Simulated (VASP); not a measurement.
# GeSb2Te4 in VASP: notebook

GeSb2Te4 is run at these levels: PBE; tasks: single point.

All numbers are computed with VASP 6.6.1; they aren't measurements. Logs are shortened: lines on timing, memory, paths and dates and some standing lists are left out, and cuts for length are marked.

## 1. The cell of the first run

The cell holds a disordered packing, 21 atoms: a = 8.599 Å, b = 8.793 Å, c = 9.250 Å, α = 88.18°, β = 92.61°, γ = 86.98°.

## 2. Single point, PBE

INCAR reads:

```
ALGO     = Normal         # electronic algorithm
EDIFF    = 1E-6           # SCF threshold, eV
ENCUT    = 410            # plane-wave cutoff, eV
GGA      = PE             # functional
GGA_COMPAT= False        
ISIF     = 2              # what is computed and relaxed
ISMEAR   = -1             # smearing method
ISYM     = 0            
LASPH    = True           # aspherical terms in the spheres
LCHARG   = False          # write CHGCAR
LREAL    = False          # projectors in reciprocal space
LWAVE    = False          # write WAVECAR
NBANDS   = 88             # bands
NELM     = 120            # most SCF steps
PREC     = Accurate       # precision mode
SIGMA    = 0.1896         # smearing width, eV
```

KPOINTS reads:

```
Automatic mesh
0
Gamma
  1 1 1
  0.25 0.25 0.25
```

POSCAR reads:

```
GeSb2Te4
1.0
    8.5939450000      0.2310720000     -0.2051290000
    0.2310720000      8.7887650000      0.1461900000
   -0.2051290000      0.1461900000      9.2468640000
Ge Sb Te
3 6 12
Direct
    0.3362887726      0.9460565226      0.9708641304
    0.7970795153      0.7858421984      0.8545922004
    0.6973064195      0.9596843333      0.5168269497
    0.3180467899      0.2275537679      0.4111067855
    0.2136500282      0.6127849928      0.9443133130
    0.7949868582      0.3670265332      0.7492499349
    0.0997570099      0.7773236982      0.6136236138
    0.3727243210      0.5963610190      0.3258225221
    0.7799131545      0.5674735610      0.2661203675
    0.7725964174      0.6418185273      0.5482959931
    0.7239669392      0.1018232230      0.0249820996
    0.4951162828      0.8617494434      0.2813608545
    0.9282119070      0.0836729682      0.6404484838
    0.6265994187      0.2416032130      0.3578805461
    0.0509968912      0.3400787326      0.3632258278
    0.3972668164      0.0606651835      0.7191922907
    0.0542145320      0.8846804653      0.2605364949
    0.5649998064      0.7084607061      0.9445017224
    0.3591378649      0.4820966141      0.6381452011
    0.3548561096      0.3582599501      0.0792268878
    0.9498840456      0.4473873751      0.9816259008
```

Potentials or basis: VASP PAW PBE potentials, release 64 (Ge_d, Sb, Te).

Launch:

```bash
$ cat potpaw_PBE.64/Ge_d/POTCAR potpaw_PBE.64/Sb/POTCAR potpaw_PBE.64/Te/POTCAR > POTCAR
$ mpirun -np 1 vasp_std > vasp.out
```

OUTCAR:

```text
EDIFF = 1E-6
   ENCUT = 410
   GGA = PE
   ISIF = 2
   ISMEAR = -1
   ISYM = 0
   LASPH = True
   LREAL = False
   NELM = 120
   PREC = Accurate

 ion  position               nearest neighbor table
   1  0.336  0.946  0.971-  16 2.59  18 2.82  12 3.17   5 3.18
   2  0.797  0.786  0.855-  18 2.32  10 3.14  11 3.28
   3  0.697  0.960  0.517-  13 2.56  10 2.84  14 2.86  12 2.91
   4  0.318  0.228  0.411-  15 2.47  14 2.73  19 3.14  16 3.19  20 3.28   8 3.38
   5  0.214  0.613  0.944-  20 2.73  21 2.79  18 3.18   1 3.18  19 3.36   7 3.42   8 3.72
   6  0.795  0.367  0.749-  21 2.61  13 2.91  10 2.99  11 3.50
   7  0.100  0.777  0.614-  13 3.03  10 3.15  19 3.33  17 3.37   5 3.42
   8  0.373  0.596  0.326-  12 2.64  19 3.04  20 3.15   4 3.38   9 3.57  17 3.65  15 3.68  14 3.71
                             5 3.72
   9  0.780  0.567  0.266-  10 2.71  15 3.07  21 3.25  14 3.32  12 3.48   8 3.57  18 3.58
  10  0.773  0.642  0.548-   9 2.71   3 2.84   6 2.99   2 3.14   7 3.15
  11  0.724  0.102  0.025-   2 3.28  14 3.47   6 3.50
  12  0.495  0.862  0.281-   8 2.64   3 2.91   1 3.17   9 3.48  18 3.50  14 3.66
  13  0.928  0.084  0.640-   3 2.56   6 2.91   7 3.03  15 3.59
  14  0.627  0.242  0.358-   4 2.73   3 2.86   9 3.32  11 3.47  20 3.49  12 3.66   8 3.71
  15  0.051  0.340  0.363-   4 2.47   9 3.07  13 3.59  21 3.68   8 3.68
  16  0.397  0.061  0.719-   1 2.59   4 3.19
  17  0.054  0.885  0.261-   7 3.37   8 3.65
  18  0.565  0.708  0.945-   2 2.32   1 2.82   5 3.18  12 3.50   9 3.58
  19  0.359  0.482  0.638-   8 3.04   4 3.14   7 3.33   5 3.36
  20  0.355  0.358  0.079-   5 2.73   8 3.15   4 3.28  14 3.49  21 3.60
  21  0.950  0.447  0.982-   6 2.61   5 2.79   9 3.25  20 3.60  15 3.68

IMPORTANT INFORMATION: All symmetrisations will be switched off!
NOSYMM: (Re-)initialisation of all symmetry stuff for point group C_1.

----------------------------------------------------------------------------------------

                                     Primitive cell

  volume of cell :     697.3561

  direct lattice vectors                    reciprocal lattice vectors
     8.593945000  0.231072000 -0.205129000     0.116507399 -0.003106991  0.002633677
     0.231072000  8.788765000  0.146190000    -0.003106991  0.113894415 -0.001869559
    -0.205129000  0.146190000  9.246864000     0.002633677 -0.001869559  0.108232754

  length of vectors
     8.599497825  8.793017458  9.250294225     0.116578573  0.113952123  0.108280933

  position of ions in fractional coordinates (direct lattice)
     0.336288773  0.946056523  0.970864130
     0.797079515  0.785842198  0.854592200
     0.697306420  0.959684333  0.516826950
     0.318046790  0.227553768  0.411106786
     0.213650028  0.612784993  0.944313313
     0.794986858  0.367026533  0.749249935
[... 13 lines left out ...]
     0.354856110  0.358259950  0.079226888
     0.949884046  0.447387375  0.981625901

  ion indices of the primitive-cell ions
   primitive index   ion index
                 1           1
                 2           2
                 3           3
                 4           4
                 5           5
                 6           6
[... 13 lines left out ...]
                20          20
                21          21

----------------------------------------------------------------------------------------

 KPOINTS: Automatic mesh

Automatic generation of k-mesh.
 Grid dimensions read from file:
 generate k-points for:    1    1    1

 Generating k-lattice:

  Cartesian coordinates                     Fractional coordinates (reciprocal lattice)
     0.116507399 -0.003106991  0.002633677     1.000000000  0.000000000  0.000000000
    -0.003106991  0.113894415 -0.001869559     0.000000000  1.000000000  0.000000000
     0.002633677 -0.001869559  0.108232754    -0.000000000  0.000000000  1.000000000

  Length of vectors
     0.116578573  0.113952123  0.108280933

  Shift w.r.t. Gamma in fractional coordinates (k-lattice)
     0.250000000  0.250000000  0.250000000

 Subroutine IBZKPT returns following result:
 ===========================================

 Found      1 irreducible k-points:

 Following reciprocal coordinates:
            Coordinates               Weight
  0.250000  0.250000  0.250000      2.000000
   k-points           NKPTS =      1   k-points in BZ     NKDIM =      1   number of bands    NBANDS=     88
   number of dos      NEDOS =    301   number of ions     NIONS =     21
   total plane-waves  NPLWV = 230400
   dimension x,y,z NGX =    60 NGY =   60 NGZ =   64
   dimension x,y,z NGXF=   120 NGYF=  120 NGZF=  128
   ions per type =               3   6  12
   NGX,Y,Z   is equivalent  to a cutoff of  11.60, 11.34, 11.50 a.u.
   NGXF,Y,Z  is equivalent  to a cutoff of  23.20, 22.69, 23.00 a.u.
 SYSTEM =  unknown system
   PREC   = accura    normal or accurate (medium, high low for compatibility)
   ISTART =      0    job   : 0-new  1-cont  2-samecut
   ICHARG =      2    charge: 1-file 2-atom 10-const
   ISPIN  =      1    spin polarized calculation?
   LNONCOLLINEAR =      F non collinear calculations
   LSORBIT =      F    spin-orbit coupling
   LASPH  =      T    aspherical Exc in radial PAW
   ENCUT  =  410.0 eV  30.13 Ry    5.49 a.u.  14.20 14.52 15.27*2*pi/ulx,y,z
   NELM   =    120;   NELMIN=  2; NELMDL= -5     # of ELM steps
   EDIFF  = 0.1E-05   stopping-criterion for ELM
   LREAL  =      F    real-space projection
   EDIFFG = 0.1E-04   stopping-criterion for IOM
   NSW    =      0    number of steps for IOM
   IBRION =     -1    ionic relax: 0-MD 1-quasi-New 2-CG
   NFREE  =      0    steps in history (QN), initial steepest desc. (CG)
   ISIF   =      2    stress and relaxation
   ISYM   =      0    0-nonsym 1-usesym 2-fastsym
   POTIM  = 0.5000    time-step for ionic-motion
   TEBEG  =    0.0;   TEEND  =   0.0 temperature during run
   PSTRESS=    0.0 pullay stress
   NELECT =     144.0000    total number of electrons
   NUPDOWN=      -1.0000    fix difference up-down
   EMIN   =  10.00;   EMAX   =-10.00  energy-range for DOS
   EFERMI =   0.00;   METHOD = LEGACY
   ISMEAR =    -1;   SIGMA  =   0.19  broadening in eV -4-tet -1-fermi 0-gaus
   EFERMI_NEDOS =   21; number of points for ismear=-14 and -15
   IALGO  =     38    algorithm
   IMIX   =      4    mixing-type and parameters
     AMIX     =   0.40;   BMIX     =  1.00
     AMIX_MAG =   1.60;   BMIX_MAG =  1.00
  volume/ion in A,a.u.               =      33.21       224.09
  Fermi-wavevector in a.u.,A,eV,Ry     =   0.967633  1.828562 12.739328  0.936314
  Thomas-Fermi vector in A             =   2.097535
   LORBIT       =      0    0 simple, 1 ext, 2 COOP (PROOUT), +10 PAW based schemes
   GGA     = PE    functional components
   LHFCALC =     F    Hartree Fock is set to
   AEXX    =    0.0000 exact exchange contribution
   IVDW    =     0    specifies the selected vdW correction
   LEPSILON=     F    determine dielectric tensor
   LRPA    =     F    only Hartree local field effects (RPA)
 non-spin polarized calculation
  energy-cutoff  :      410.00
  volume of cell :      697.36
 maximum number of plane-waves:     13144
 NGX is ok and might be reduce to    56

 number of electron     144.0000012 magnetization

 Free energy of the ion-electron system (eV)
  ---------------------------------------------------
  ext. energy  EPLUGINS =         0.00000000
  ---------------------------------------------------
  free energy    TOTEN  =       -67.89601356 eV

  energy without entropy =      -66.13871275  energy(sigma->0) =      -67.01736315

 E-fermi :   5.3482     XC(G=0):  -9.0057

 val. band max:        5.3135074278   @ k =   0.2500   0.2500   0.2500
 cond. band min:       5.5368210923   @ k =   0.2500   0.2500   0.2500
 fundamental gap:      0.2233136645
 Fermi energy:         5.3482082744

 k-point     1 :       0.2500    0.2500    0.2500
  band No.  band energies     occupation
      1     -19.6290      2.00000
      2     -19.6239      2.00000
      3     -19.5830      2.00000
      4     -19.5767      2.00000
      5     -19.5594      2.00000
      6     -19.4641      2.00000
[... 76 lines left out ...]
     83       6.8903      0.00059
     84       7.0449      0.00026
 [bands above 84 left out]

------------------------ aborting loop because EDIFF is reached ----------------------------------------

  FORCE on cell =-STRESS in cart. coord.  units (eV):
  Direction    XX          YY          ZZ          XY          YZ          ZX
  --------------------------------------------------------------------------------------
  -------------------------------------------------------------------------------------
  Total       25.4634193     10.7324919     13.2046351     -0.9897560     -3.6863927      0.3421051
  in kB       58.5022694     24.6579270     30.3376820     -2.2739669     -8.4694965      0.7859873
  external PRESSURE =      37.8326261 kB  Pullay stress =       0.0000000 kB

 VOLUME and BASIS-vectors are now :
 -----------------------------------------------------------------------------
  energy-cutoff  :      410.00
  volume of cell :      697.36
      direct lattice vectors                 reciprocal lattice vectors
     8.593945000  0.231072000 -0.205129000     0.116507399 -0.003106991  0.002633677
     0.231072000  8.788765000  0.146190000    -0.003106991  0.113894415 -0.001869559
    -0.205129000  0.146190000  9.246864000     0.002633677 -0.001869559  0.108232754

 POSITION                                       TOTAL-FORCE (eV/Angst)
 -----------------------------------------------------------------------------------
      2.90950      8.53431      9.04677         0.227655     -0.162302      0.802961
      6.85634      7.21570      7.85368         3.078196      1.467488     -0.839657
      6.10835      8.67112      4.77629        -1.249696      0.073771     -0.237021
      2.70153      2.13351      3.76947         2.536789     -2.149697      1.442914
      1.78399      5.57304      8.77769        -0.085306      0.804995     -0.836987
      6.76319      3.51894      6.81879        -1.212320     -0.673307     -0.890460
[... 13 lines left out ...]
      3.11615      3.24224      0.71218         0.874358     -0.529471     -0.158050
      8.06527      4.29498      8.94752         0.038528      0.496390      1.539633
 -----------------------------------------------------------------------------------
    total drift:                               -0.002749     -0.000160      0.002325

  FREE ENERGIE OF THE ION-ELECTRON SYSTEM (eV)
  ---------------------------------------------------
  free  energy   TOTEN  =       -67.8960135564 eV

  energy  without entropy=      -66.1387127494  energy(sigma->0) =      -67.01736315
```

Wall time 99 s (1 thread of Intel Xeon (Emerald Rapids), shared host); peak memory 0.49 GiB.

What came out:

| Item | Value |
| --- | --- |
| Free energy | -67.8960 eV |
| Pressure | 3.8 GPa |
| Largest force | 4.639 eV/Å |

Forces on the atoms (eV/Å):
```
Ge   0.228 -0.162  0.803
Ge   3.078  1.467 -0.840
Ge  -1.250  0.074 -0.237
Sb   2.537 -2.150  1.443
Sb  -0.085  0.805 -0.837
Sb  -1.212 -0.673 -0.890
Sb   0.109 -0.142 -0.588
Sb  -0.778 -0.713  0.216
Sb   0.099 -0.082 -1.084
Te   0.409  0.126  1.490
Te   0.059 -0.193 -0.501
Te   0.540  1.218 -0.327
Te   1.315  0.132  0.526
Te   1.327  0.328 -0.500
Te  -4.327  1.523 -0.690
Te   0.313  0.039 -1.126
Te  -0.181 -0.635  0.646
Te  -2.591 -1.427  1.124
Te  -0.500  0.499 -0.009
Te   0.874 -0.529 -0.158
Te   0.039  0.496  1.540
```

Levels at points of the mesh, in eV from the Fermi level:
| k point | band 69 | band 70 | band 71 | band 72 | band 73 | band 74 | band 75 | band 76 | band 77 | band 78 |
| --- | --- | --- | --- | --- | --- | --- | --- | --- | --- | --- |
| (0.25, 0.25, 0.25) | -0.45 | -0.27 | -0.19 | -0.09 | -0.03 | 0.19 | 0.37 | 0.51 | 0.76 | 0.96 |

Caveat: the k points lie up to 0.73 Å⁻¹ apart; the atoms stand as in a frame of molecular dynamics; spin-orbit coupling is left out, which moves the levels of the heavy elements.

(Part 1 of 2 ends here.)
